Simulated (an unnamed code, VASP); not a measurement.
Rh: VASP beside the unnamed code

```
CELL_PARAMETERS angstrom
2.91993 0.00000 0.00000
-1.45997 2.52874 0.00000
0.00000 0.00000 4.00073
ATOMIC_POSITIONS crystal
Rh 0.66667 0.33333 0.75000
Rh 0.33333 0.66667 0.25000
```

Change from the starting cell: strain +0.080 along x and y, -0.080 along z, atoms carried along.

Alike in both runs: task single point; functional r2SCAN; k mesh 24 × 24 × 14; occupations gaussian, width 0.15 eV; no spin polarisation.

```csv
,VASP,unnamed code
version,VASP 6.6.1,unnamed code
potentials or method,"VASP PAW PBE potentials, release 64 (Rh_pv)","scalar-relativistic, plane waves, PAW"
plane-wave cutoff (eV),520,500
valence electrons in the cell,30,34
```

VASP gave:

```
gap on the k mesh at the Fermi level (eV)                     : none
pressure (GPa)                                                : -8.8
traceless stress, the component that is largest in VASP (GPa) : 17.57
```

Estimate the unnamed code's values.

gap on the k mesh at the Fermi level (eV): none; pressure (GPa): -9.7; traceless stress, the component that is largest in VASP (GPa): 17.27.

VASP's potentials were made for PBE, not for r2SCAN. A gap of «none» marks a metal or a gap that the smearing closes. VASP's potentials hold 30 valence electrons a cell and the unnamed code's 34, so a difference there can come from the potentials and not from the codes.

Time and hardware:

|  | VASP | unnamed code |
| --- | --- | --- |
| wall time | not given | 7.3 s |
| run on | 1 core | 2 threads |
| processor | Intel Xeon 6975P-C (Granite Rapids) | Intel Xeon 6975P-C (Granite Rapids) |
| launch command | `mpirun -np 1 vasp_std > vasp.out` | `dft run input.yaml --threads 2 --pin off --max-ram 5120MiB --backend cpu --events-out ev --progress --plain --runs-dir out` |

Each run was timed once on a shared host, so it is rough. A run may also have computed things that aren't shown. The unnamed code was a development build. These times show the scale of the cost.
